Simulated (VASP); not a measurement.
**MgS: single point with PBE-based screened hybrid with 15 % exact exchange**

Crystal: MgS.

```xyz
2
Lattice="0.0668 2.5185 2.7069 3.0522 0.1937 2.5800 3.3923 2.7317 -0.1465" Properties=species:S:1:pos:R:3 pbc="T T T"
Mg    0.1008    2.5250    2.7080
S     4.8494    4.0763    3.8542
```

* Program: VASP 6.6.1
* Task: single point
* Functional: PBE-based screened hybrid with 15 % exact exchange
* Potentials or basis: VASP PAW PBE potentials, release 64 (Mg, S)
* Cutoff: 520 eV
* k mesh: 5 × 5 × 4
* Occupations: fermi-dirac, width 0.05 eV
* Spin: no spin polarisation
* Dipole correction: no
* Grid for exact exchange (PRECFOCK): Normal
* Share of exact exchange: 0.15
* Further INCAR settings: ALGO = Normal; EDIFF = 1e-06; NBANDS = 11
* Screening parameter: 0.2 1/Å

The pressure is 4.0 GPa, the largest force is 1.771 eV/Å and the band gap on the k mesh is 3.35 eV (least direct gap 3.44 eV).

Forces on the atoms (eV/Å):
```
Mg  -0.989  0.857 -1.194
S    0.989 -0.857  1.194
```

Stress tensor (GPa, compression positive):
```
-0.15 -8.54  6.26
-8.54  5.61 -2.86
 6.26 -2.86  6.45
```

Levels at points of the mesh, in eV from the valence-band top:
```
           k point  band 1  band 2  band 3  band 4  band 5  band 6  band 7  band 8
(0.00, 0.00, 0.00)  -12.66   -0.93   -0.42   -0.09    3.35    7.38    8.48    9.37
(0.00, 0.00, 0.50)  -12.01   -4.07   -1.01    0.00    5.66    8.04    8.62    9.62
```

Run time: 17 min on 1 thread of Intel(R) Xeon(R) Platinum 8259CL CPU @ 2.50GHz (Skylake/Cascade Lake), with other jobs on the host, peak memory 0.3 GiB.

Caveat: the k points lie up to 0.42 Å⁻¹ apart; the PAW data sets were made with another functional, which shifts forces and pressure a little. A k mesh can miss the band edges.
